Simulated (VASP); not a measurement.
Crystal: MnH2O2.

```
CELL_PARAMETERS angstrom
3.25000 0.00000 0.00000
-1.62500 2.81458 0.00000
0.00000 0.00000 4.48000
ATOMIC_POSITIONS crystal
Mn 0.00000 0.00000 0.00000
H 0.33333 0.66667 0.44600
H 0.66667 0.33333 0.55400
O 0.33333 0.66667 0.22600
O 0.66667 0.33333 0.77400
```

Base run:

* Program: VASP 6.6.1
* Functional: r2SCAN
* Potentials or basis: VASP PAW PBE potentials, release 64 (Mn_pv, H, O)
* Cutoff: 660 eV
* k mesh: 7 × 7 × 5
* Occupations: fermi-dirac, width 0.1 eV
* Spin: collinear spin, ferromagnetic start
* Starting moments: [5.2, 0.0, 0.0, 0.0, 0.0] μB
* Hubbard terms: Mn d U = 2.0 eV

Its results: band gap on the k mesh 1.49 eV (least direct gap 1.67 eV); pressure 8.1 GPa; net moment 5.00 μB per cell; site moments Mn +4.61; H +0.01; O +0.07 μB; largest force 1.813 eV/Å.

Task: The run is repeated on the same cell with these changes: hubbard terms from Mn d U = 2.0 eV to Mn d U = 6.0 eV. What comes out?

Result: Band gap on the k mesh 2.45 eV (least direct gap 2.65 eV); pressure 9.7 GPa; net moment 5.00 μB per cell; site moments Mn +4.71; H +0.01; O +0.04 μB; largest force 2.011 eV/Å.

Caveats: the PAW data sets were made with another functional, which shifts forces and pressure a little; a cell with one magnetic atom can't hold antiferromagnetic order, which such compounds often take; the stress differs along the axes, from 3 to 11 GPa (at least some runs); the stress differs along the axes, from 4 to 13 GPa (at least some runs).

A k mesh can miss the band edges.

Of two timed runs behind this (r2SCAN+U single point; inputs of 5 atoms), the shorter needed 3.9 min of wall time and the longer 5 min, on one MPI rank of Intel Xeon 8259CL. Launch command: `mpirun -np 1 vasp_std > vasp.out`. The hosts were shared with other jobs, which can slow a run.
